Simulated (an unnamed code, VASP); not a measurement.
**B2AsH2 in VASP and in the unnamed code**

```
B H As
1.0
     2.65788    0.00000    0.00000
    -1.32894    2.30179    0.00000
     0.00000    0.00000    9.44354
B H As
2 2 1
Cartesian
  1.3289 0.7673 4.2265
  0.0000 1.5345 5.2170
  1.3289 0.7673 3.0352
  0.0000 1.5345 6.4084
  0.0000 0.0000 0.0000
```

Change from the starting cell: species swapped into the CdCu2Se2 type (P-3m1, No. 164).

Alike in both runs: task relaxation of cell and atoms; functional PBE; k mesh 18 × 18 × 4; occupations gaussian, width 0.1 eV; no spin polarisation.

```csv
,VASP,unnamed code
version,VASP 6.6.1,unnamed code
potentials or method,"VASP PAW PBE potentials, release 64 (B, H, As)","scalar-relativistic, plane waves, PAW"
plane-wave cutoff (eV),600,420
valence electrons in the cell,13,23
```

|  | VASP | unnamed code | unnamed code less VASP |
| --- | --- | --- | --- |
| gap on the k mesh at the Fermi level, each at its own relaxed structure (eV) | none | none | - |
| relaxed volume (Å³/atom) | 12.32 | 12.74 | +0.418 |
| relaxed length of the cell vector where the two differ most in proportion (Å) | 10.144 | 10.494 | +0.3497 |

A gap of «none» marks a metal or a gap that the smearing closes. VASP's potentials hold 13 valence electrons a cell and the unnamed code's 23, so a difference there can come from the potentials and not from the codes.

How long it took:

- unnamed code: 185 s of wall time on 1 thread of an Intel Xeon at 2.5 GHz (Skylake/Cascade Lake), started by `dft run input.yaml --threads 1 --pin off --max-ram 2560MiB --backend cpu --events-out ev --progress --plain --runs-dir out`.

Each run was timed once on a host shared with other jobs, which can slow it. The unnamed code's time covers its whole relaxation, of 11 steps. The unnamed code was a development build. These times show the scale of the cost.
